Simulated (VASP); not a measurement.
## SnO2: single point with PBEsol+D3(BJ)

SnO2:

```
Sn O
1.0
     3.17794    0.00000    0.00000
    -1.58897    2.75218    0.00000
     0.00000    0.00000   10.11343
Sn O
2 4
Direct
  0.00000 0.00000 0.50000
  0.00000 0.00000 0.00000
  0.66667 0.33333 0.40037
  0.66667 0.33333 0.09963
  0.33333 0.66667 0.59963
  0.33333 0.66667 0.90037
```

```
Program             : VASP 6.6.1
Task                : single point
Functional          : PBEsol
Dispersion          : D3(BJ)
Potentials or basis : VASP PAW PBE potentials, release 64 (Sn_d, O)
Cutoff              : 520 eV
k mesh              : 12 × 12 × 4
Occupations         : gaussian, width 0.02 eV
Spin                : no spin polarisation
```

```yaml
Pressure: 0.7 GPa
Largest_force: 0.064 eV/Å
Band_gap_on_the_k_mesh: 2.14 eV (least direct gap 2.55 eV)
Dispersion_energy_per_atom: -0.154 eV
```

Forces on the atoms (eV/Å):
```
Sn   0.000  0.000  0.000
Sn   0.000  0.000  0.000
O    0.000  0.000 -0.064
O    0.000  0.000  0.064
O    0.000  0.000  0.064
O    0.000  0.000 -0.064
```

Stress tensor (GPa, compression positive):
```
0.87 0.00 0.00
0.00 0.87 0.00
0.00 0.00 0.25
```

Levels at points of the mesh, in eV from the valence-band top:
```csv
k point,band 24,band 25,band 26,band 27,band 28,band 29
"(0.00, 0.00, 0.00)",-0.94,-0.94,-0.41,2.14,3.12,5.38
"(0.50, 0.00, 0.00)",-0.67,-0.59,-0.07,5.30,5.52,6.87
"(0.00, 0.00, 0.50)",-0.96,-0.91,-0.91,2.65,2.65,5.63
"(0.50, 0.00, 0.50)",-0.63,-0.34,-0.34,5.40,5.40,7.25
```

Run time: 87 s on 1 thread of AMD EPYC 9R45 96-Core Processor (Zen 5) (shared host), peak memory 0.27 GiB.

Caveat: the PAW data sets were made with another functional, which shifts forces and pressure a little; spin-orbit coupling is left out, which moves the levels of the heavy elements. A k mesh can miss the band edges.
